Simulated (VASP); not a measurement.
# SnO in VASP: single point with PBE+D3(BJ)

Aim: the single point of SnO with PBE+D3(BJ).

Program: VASP 6.6.1. These are calculated values, not measurements. Logs are shortened: lines on timing, memory, paths and dates and some standing lists are left out, and cuts for length are marked.

### Step 1. The cell of the first run

The cell holds a slab with vacuum, 8 atoms: a = 3.936 Å, b = 3.377 Å, c = 22.828 Å, α = 90.00°, β = 90.00°, γ = 90.00°.

### Step 2. Single point, PBE+D3(BJ) (layers slid over each other)

File INCAR:

```
SYSTEM = SnO
  PREC = Accurate
  ENCUT = 520
  EDIFF = 1E-6
  ISMEAR = 0
  SIGMA = 0.05
  LREAL = .False.
  LASPH = .True.
  NELM = 120
  ALGO = Normal
  ISIF = 2
  LWAVE = .False.
  LCHARG = .True.
  LDIPOL = .True.
  IDIPOL = 3
  DIPOL = 0.5 0.5 0.397
  GGA = PE
  IVDW = 12
  LELF = .True.
  LVHAR = .True.
  LVACPOTAV = .True.
  NBANDS = 50
  GGA_COMPAT = .False.
  NELMDL = -8
```

File KPOINTS:

```
Automatic mesh
0
Gamma
  7 8 1
  0 0 0
```

File POSCAR:

```
SnO
1.0
    3.9359697950      0.0000000000      0.0000000000
    0.0000000000      3.3768435155      0.0000000000
    0.0000000000      0.0000000000     22.8280442320
Sn O
4 4
Direct
    0.1287884791      0.2500000000      0.3138254878
    0.6287884791      0.7500000000      0.1971259541
   -0.3712115209      0.0833333333      0.5969869382
    0.1287884791      0.5833333333      0.4802874046
    0.4312115209      0.7500000000      0.2846501979
   -0.0687884791      0.2500000000      0.2263012440
   -0.0687884791      0.5833333333      0.5678116484
   -0.5687884791      0.0833333333      0.5094626945
```

Potentials or basis: VASP PAW PBE potentials, release 64 (Sn_d, O).

Command:

```bash
$ cat potpaw_PBE.64/Sn_d/POTCAR potpaw_PBE.64/O/POTCAR > POTCAR
$ mpirun -np 1 vasp_std > vasp.out
```

OUTCAR:

```text
SYSTEM = SnO
   PREC = Accurate
   ENCUT = 520
   EDIFF = 1E-6
   ISMEAR = 0
   LREAL = .False.
   LASPH = .True.
   NELM = 120
   ISIF = 2
   GGA = PE
   IVDW = 12
   NELMDL = -8
 IVDW          = 12

 ion  position               nearest neighbor table
   1  0.129  0.250  0.314-   6 2.14   5 2.17   5 2.17   2 3.72   2 3.72   2 3.72   2 3.72
   2  0.629  0.750  0.197-   5 2.14   6 2.17   6 2.17   1 3.72   1 3.72   1 3.72   1 3.72
   3  0.629  0.083  0.597-   8 2.14   7 2.17   7 2.17   4 3.72   4 3.72   4 3.72   4 3.72
   4  0.129  0.583  0.480-   7 2.14   8 2.17   8 2.17   3 3.72   3 3.72   3 3.72   3 3.72
   5  0.431  0.750  0.285-   2 2.14   1 2.17   1 2.17
   6  0.931  0.250  0.226-   1 2.14   2 2.17   2 2.17
   7  0.931  0.583  0.568-   4 2.14   3 2.17   3 2.17
   8  0.431  0.083  0.509-   3 2.14   4 2.17   4 2.17

  LATTYP: Found a simple orthorhombic cell.
 ALAT       =     3.3768435155
 B/A-ratio  =     1.1655766034
 C/A-ratio  =     6.7601723702

  Lattice vectors:

 A1 = (   0.0000000000,  -3.3768435155,   0.0000000000)
 A2 = (   3.9359697950,   0.0000000000,   0.0000000000)
 A3 = (   0.0000000000,   0.0000000000,  22.8280442320)

Analysis of symmetry for initial positions (statically):
=====================================================================
 Subroutine PRICEL returns:
 Original cell was already a primitive cell.

 Routine SETGRP: Setting up the symmetry group for a
 simple orthorhombic supercell.

 Subroutine GETGRP returns: Found  2 space group operations
 (whereof  1 operations were pure point group operations)
 out of a pool of  8 trial point group operations.

The static configuration has the point symmetry C_1 .
 The point group associated with its full space group is C_2 .

Analysis of symmetry for dynamics (positions and initial velocities):
=====================================================================
 Subroutine PRICEL returns:
 Original cell was already a primitive cell.

 Routine SETGRP: Setting up the symmetry group for a
 simple orthorhombic supercell.

 Subroutine GETGRP returns: Found  2 space group operations
 (whereof  1 operations were pure point group operations)
 out of a pool of  8 trial point group operations.

The dynamic configuration has the point symmetry C_1 .
 The point group associated with its full space group is C_2 .

 Subroutine INISYM returns: Found  2 space group operations
 (whereof  1 operations are pure point group operations),
 and found     1 'primitive' translations

----------------------------------------------------------------------------------------

                                     Primitive cell

  volume of cell :     303.4111

  direct lattice vectors                    reciprocal lattice vectors
     3.935969795  0.000000000  0.000000000     0.254066990  0.000000000  0.000000000
     0.000000000  3.376843516  0.000000000     0.000000000  0.296134540  0.000000000
     0.000000000  0.000000000 22.828044232     0.000000000  0.000000000  0.043805768

  length of vectors
     3.935969795  3.376843516 22.828044232     0.254066990  0.296134540  0.043805768

  position of ions in fractional coordinates (direct lattice)
     0.128788479  0.250000000  0.313825488
     0.628788479  0.750000000  0.197125954
     0.628788479  0.083333333  0.596986938
     0.128788479  0.583333333  0.480287405
     0.431211521  0.750000000  0.284650198
     0.931211521  0.250000000  0.226301244
     0.931211521  0.583333333  0.567811648
     0.431211521  0.083333333  0.509462695

  ion indices of the primitive-cell ions
   primitive index   ion index
                 1           1
                 2           2
                 3           3
                 4           4
                 5           5
                 6           6
                 7           7
                 8           8

----------------------------------------------------------------------------------------

 KPOINTS: Automatic mesh

Automatic generation of k-mesh.
 Grid dimensions read from file:
 generate k-points for:    7    8    1

 Generating k-lattice:

  Cartesian coordinates                     Fractional coordinates (reciprocal lattice)
     0.036295284  0.000000000  0.000000000     0.142857143  0.000000000  0.000000000
     0.000000000  0.037016817  0.000000000     0.000000000  0.125000000  0.000000000
     0.000000000  0.000000000  0.043805768     0.000000000  0.000000000  1.000000000

  Length of vectors
     0.036295284  0.037016817  0.043805768

  Shift w.r.t. Gamma in fractional coordinates (k-lattice)
     0.000000000  0.000000000  0.000000000

 Subroutine IBZKPT returns following result:
 ===========================================

 Found     20 irreducible k-points:

 Following reciprocal coordinates:
            Coordinates               Weight
  0.000000  0.000000  0.000000      1.000000
  0.142857  0.000000  0.000000      2.000000
  0.285714  0.000000  0.000000      2.000000
  0.428571  0.000000  0.000000      2.000000
  0.000000  0.125000  0.000000      2.000000
  0.142857  0.125000  0.000000      4.000000
[... 12 lines left out ...]
  0.285714  0.500000  0.000000      2.000000
  0.428571  0.500000  0.000000      2.000000
   k-points           NKPTS =     20   k-points in BZ     NKDIM =     20   number of bands    NBANDS=     50
   number of dos      NEDOS =    301   number of ions     NIONS =      8
   total plane-waves  NPLWV = 151200
   dimension x,y,z NGX =    30 NGY =   28 NGZ =  180
   dimension x,y,z NGXF=    60 NGYF=   56 NGZF=  360
   ions per type =               4   4
   NGX,Y,Z   is equivalent  to a cutoff of  12.67, 13.78, 13.11 a.u.
   NGXF,Y,Z  is equivalent  to a cutoff of  25.34, 27.57, 26.22 a.u.
 SYSTEM =  SnO
   PREC   = accura    normal or accurate (medium, high low for compatibility)
   ISTART =      0    job   : 0-new  1-cont  2-samecut
   ICHARG =      2    charge: 1-file 2-atom 10-const
   ISPIN  =      1    spin polarized calculation?
   LNONCOLLINEAR =      F non collinear calculations
   LSORBIT =      F    spin-orbit coupling
   LASPH  =      T    aspherical Exc in radial PAW
   ENCUT  =  520.0 eV  38.22 Ry    6.18 a.u.   7.32  6.28 42.45*2*pi/ulx,y,z
   NELM   =    120;   NELMIN=  2; NELMDL= -8     # of ELM steps
   EDIFF  = 0.1E-05   stopping-criterion for ELM
   LREAL  =      F    real-space projection
   EDIFFG = 0.1E-04   stopping-criterion for IOM
   NSW    =      0    number of steps for IOM
   IBRION =     -1    ionic relax: 0-MD 1-quasi-New 2-CG
   NFREE  =      0    steps in history (QN), initial steepest desc. (CG)
   ISIF   =      2    stress and relaxation
   ISYM   =      2    0-nonsym 1-usesym 2-fastsym
   POTIM  = 0.5000    time-step for ionic-motion
   TEBEG  =    0.0;   TEEND  =   0.0 temperature during run
   PSTRESS=    0.0 pullay stress
   NELECT =      80.0000    total number of electrons
   NUPDOWN=      -1.0000    fix difference up-down
   EMIN   =  10.00;   EMAX   =-10.00  energy-range for DOS
   EFERMI =   0.00;   METHOD = LEGACY
   ISMEAR =     0;   SIGMA  =   0.05  broadening in eV -4-tet -1-fermi 0-gaus
   EFERMI_NEDOS =   21; number of points for ismear=-14 and -15
   IALGO  =     38    algorithm
   IMIX   =      4    mixing-type and parameters
     AMIX     =   0.40;   BMIX     =  1.00
     AMIX_MAG =   1.60;   BMIX_MAG =  1.00
  volume/ion in A,a.u.               =      37.93       255.94
  Fermi-wavevector in a.u.,A,eV,Ry     =   1.049770  1.983779 14.993866  1.102018
  Thomas-Fermi vector in A             =   2.184747
   LORBIT       =      0    0 simple, 1 ext, 2 COOP (PROOUT), +10 PAW based schemes
   GGA     = PE    functional components
   LHFCALC =     F    Hartree Fock is set to
   AEXX    =    0.0000 exact exchange contribution
   IVDW    =    12    specifies the selected vdW correction
   LEPSILON=     F    determine dielectric tensor
   LRPA    =     F    only Hartree local field effects (RPA)
 non-spin polarized calculation
 Gauss-broadening in eV      SIGMA  =   0.05
  energy-cutoff  :      520.00
  volume of cell :      303.41
 maximum number of plane-waves:      8223
 NGX is ok and might be reduce to    30
   NGX = 15   NGY = 13   NGZ = 85

 dipolmoment           0.000000      0.000000      0.000227 electrons x Angstroem

 number of electron      80.0000013 magnetization

 dipolmoment           0.000000      0.000000     -0.000011 electrons x Angstroem

 Free energy of the ion-electron system (eV)
  ---------------------------------------------------
  ext. energy  EPLUGINS =         0.00000000
  ---------------------------------------------------
  free energy    TOTEN  =       -44.73912863 eV

  energy without entropy =      -44.73912863  energy(sigma->0) =      -44.73912863

 E-fermi :   0.1653     XC(G=0):  -5.5465

 val. band max:       -0.0748302272   @ k =   0.2857   0.3750   0.0000
 cond. band min:       1.9021984372   @ k =   0.4286   0.0000   0.0000
 fundamental gap:      1.9770286644
 Fermi energy:         0.1653488609

 k-point     1 :       0.0000    0.0000    0.0000
  band No.  band energies     occupation
      1     -20.8216      2.00000
      2     -20.8204      2.00000
      3     -20.5125      2.00000
      4     -20.5123      2.00000
      5     -20.4496      2.00000
      6     -20.4478      2.00000
[... 42 lines left out ...]
     49       6.0552      0.00000
     50       6.4970      0.00000

 k-point     2 :       0.1429    0.0000    0.0000
  band No.  band energies     occupation
      1     -20.8110      2.00000
      2     -20.8098      2.00000
      3     -20.5284      2.00000
      4     -20.5283      2.00000
      5     -20.4431      2.00000
      6     -20.4412      2.00000
[... 42 lines left out ...]
     49       6.1637      0.00000
     50       6.6141      0.00000

 k-point     3 :       0.2857    0.0000    0.0000
  band No.  band energies     occupation
      1     -20.7790      2.00000
      2     -20.7778      2.00000
      3     -20.5812      2.00000
      4     -20.5805      2.00000
      5     -20.4283      2.00000
      6     -20.4262      2.00000
[... 890 lines left out ...]
     49       6.7732      0.00000
     50       6.9519      0.00000

 k-point    20 :       0.4286    0.5000    0.0000
  band No.  band energies     occupation
      1     -20.8227      2.00000
      2     -20.8224      2.00000
      3     -20.8158      2.00000
      4     -20.8146      2.00000
      5     -20.4179      2.00000
      6     -20.4171      2.00000
[... 42 lines left out ...]
     49       6.6551      0.00000
     50       6.8585      0.00000

------------------------ aborting loop because EDIFF is reached ----------------------------------------

 Edisp (eV)   -1.35377

 E8    (eV) :    -0.6010

  FORCE on cell =-STRESS in cart. coord.  units (eV):
  Direction    XX          YY          ZZ          XY          YZ          ZX
  --------------------------------------------------------------------------------------
  -------------------------------------------------------------------------------------
  Total       0.08847     0.19519     0.41710     0.00000     0.28660     0.00000
  in kB       0.46718     1.03073     2.20250     0.00000     1.51340     0.00000
  external pressure =        1.23 kB  Pullay stress =        0.00 kB

 VOLUME and BASIS-vectors are now :
 -----------------------------------------------------------------------------
  energy-cutoff  :      520.00
  volume of cell :      303.41
      direct lattice vectors                 reciprocal lattice vectors
     3.935969795  0.000000000  0.000000000     0.254066990  0.000000000  0.000000000
     0.000000000  3.376843516  0.000000000     0.000000000  0.296134540  0.000000000
     0.000000000  0.000000000 22.828044232     0.000000000  0.000000000  0.043805768

 POSITION                                       TOTAL-FORCE (eV/Angst)
 -----------------------------------------------------------------------------------
      0.50691      0.84421      7.16402        -0.042304     -0.042194      0.048972
      2.47489      2.53263      4.50000        -0.023868     -0.004145     -0.074455
      2.47489      0.28140     13.62804        -0.023868      0.004145      0.074455
      0.50691      1.96983     10.96402        -0.042304      0.042194     -0.048972
      1.69724      2.53263      6.49801         0.049038     -0.028031      0.046169
      3.66522      0.84421      5.16601         0.017134      0.007099     -0.040354
      3.66522      1.96983     12.96203         0.017134     -0.007099      0.040354
      1.69724      0.28140     11.63004         0.049038      0.028031     -0.046169
 -----------------------------------------------------------------------------------
    total drift:                               -0.001594     -0.000166     -0.000689

  FREE ENERGIE OF THE ION-ELECTRON SYSTEM (eV)
  ---------------------------------------------------
  free  energy   TOTEN  =       -46.0928998035 eV

  energy  without entropy=      -46.0928998035  energy(sigma->0) =      -46.09289980

 vacuum level on the upper side and lower side of the slab         5.125         5.125
```

Run time: 7.5 min. Hardware: 1 thread of Oxide Virtual Turin-like, shared host; peak memory 0.5 GiB.

Results:

- Free energy: -46.0929 eV
- Largest force: 0.078 eV/Å
- Band gap on the k mesh: 1.98 eV (least direct gap 2.33 eV)
- Dispersion energy per atom: -0.169 eV

Forces in eV/Å, atoms in the order of the input:
```
Sn  -0.042 -0.042  0.049
Sn  -0.024 -0.004 -0.074
Sn  -0.024  0.004  0.074
Sn  -0.042  0.042 -0.049
O    0.049 -0.028  0.046
O    0.017  0.007 -0.040
O    0.017 -0.007  0.040
O    0.049  0.028 -0.046
```

Caveat: the cell differs from its parent crystal (layers slid over each other); spin-orbit coupling is left out, which moves the levels of the heavy elements.
